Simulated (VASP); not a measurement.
Si3N4, 28 atoms in the cell. Symmetry: P31c, No. 159, trigonal system. The conventional cell has a = 7.781 Å, b = 7.781 Å, c = 5.641 Å, α = 90.00°, β = 90.00°, γ = 120.00°. Si (site symmetry 1) has 4 N at 1.72 to 1.82 Å within 2.3 Å. Within 2.2 Å of Si (site symmetry 1) lie 4 N at 1.68 to 1.76 Å. N (site symmetry 3) has 3 Si at 1.73 Å within 2.3 Å. N (site symmetry 3) has 3 Si at 1.74 Å within 2.3 Å. N (site symmetry 1) has 3 Si at 1.75 to 1.82 Å within 2.3 Å. N (site symmetry 1) has 3 Si at 1.68 to 1.75 Å within 2.2 Å. 

```yaml
Program: VASP 6.6.1
Task: electric field gradients
Functional: PBE
Potentials_or_basis: VASP PAW PBE potentials, release 64 (Si, N)
Cutoff: 520 eV
k_mesh: 4 × 4 × 5
Occupations: fermi-dirac, width 0.02 eV
Spin: no spin polarisation
Dipole_correction: no
Further_INCAR_settings: LREAL = Auto; ALGO = Normal; EDIFF = 1e-08; NBANDS = 84
```

Potentials or basis: VASP PAW PBE potentials, release 64 (Si, N).

Run with:

```bash
$ cat potpaw_PBE.64/Si/POTCAR potpaw_PBE.64/N/POTCAR > POTCAR
$ mpirun -np 1 vasp_std > vasp.out
```

Hardware: 1 thread of Intel(R) Xeon(R) 6975P-C (Granite Rapids), on a shared host.

Question: Estimate the wall time of this run.

Answer: It took 9.1 min on 1 thread of Intel(R) Xeon(R) 6975P-C (Granite Rapids), with other jobs on the host, peak memory 0.48 GiB. Counts: scf iterations 18, k points 14.
